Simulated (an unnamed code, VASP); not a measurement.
# HfO2 in VASP and in the unnamed code

```
Hf O
1.0
     3.48740    0.00000    0.00000
     0.00000    3.48740    0.00000
     0.00000    0.00000    5.20267
Hf O
2 4
Direct
  0.50000 0.50000 0.50000
  0.00000 0.00000 0.00000
  0.00000 0.50000 0.69616
  0.50000 0.00000 0.80384
  0.50000 0.00000 0.30384
  0.00000 0.50000 0.19616
```

Change from the starting cell: strain -0.025 along x and y, +0.000 along z, atoms carried along.

Alike in both runs: task single point; functional r2SCAN; k mesh 6 × 6 × 6; occupations gaussian, width 0.05 eV; no spin polarisation.

```csv
,VASP,unnamed code
version,VASP 6.6.1,unnamed code
potentials or method,"VASP PAW PBE potentials, release 64 (Hf_pv, O)","scalar-relativistic, plane waves, PAW"
plane-wave cutoff (eV),520,500
valence electrons in the cell,44,76
```

|  | VASP | unnamed code | unnamed code less VASP |
| --- | --- | --- | --- |
| gap on the k mesh at the Fermi level (eV) | 5.41 | 5.41 | -0.003 |
| least direct gap on the mesh (eV) | 5.48 | 5.49 | +0.008 |
| pressure (GPa) | 11.5 | 15.3 | +3.88 |
| traceless stress, the component that is largest in VASP (GPa) | -7.71 | -7.70 | +0.018 |
| rms of the force components (eV/Å) | 0.071 | 0.101 | +0.0300 |

VASP's potentials were made for PBE, not for r2SCAN. Atom by atom the forces differ by 0.030 eV/Å (rms over components). VASP's potentials hold 44 valence electrons a cell and the unnamed code's 76, so a difference there can come from the potentials and not from the codes.

Spin-orbit coupling is off throughout.

Time and hardware:

- unnamed code: 5.9 s of wall time on 2 threads of an Intel Xeon Platinum 8375C (Ice Lake), started by `dft run input.yaml --threads 2 --pin off --max-ram 5120MiB --backend cpu --events-out ev --progress --plain --runs-dir out`.

Each run was timed once on a shared host, so it is rough. A time includes anything else that the run computed. The unnamed code was a development build.
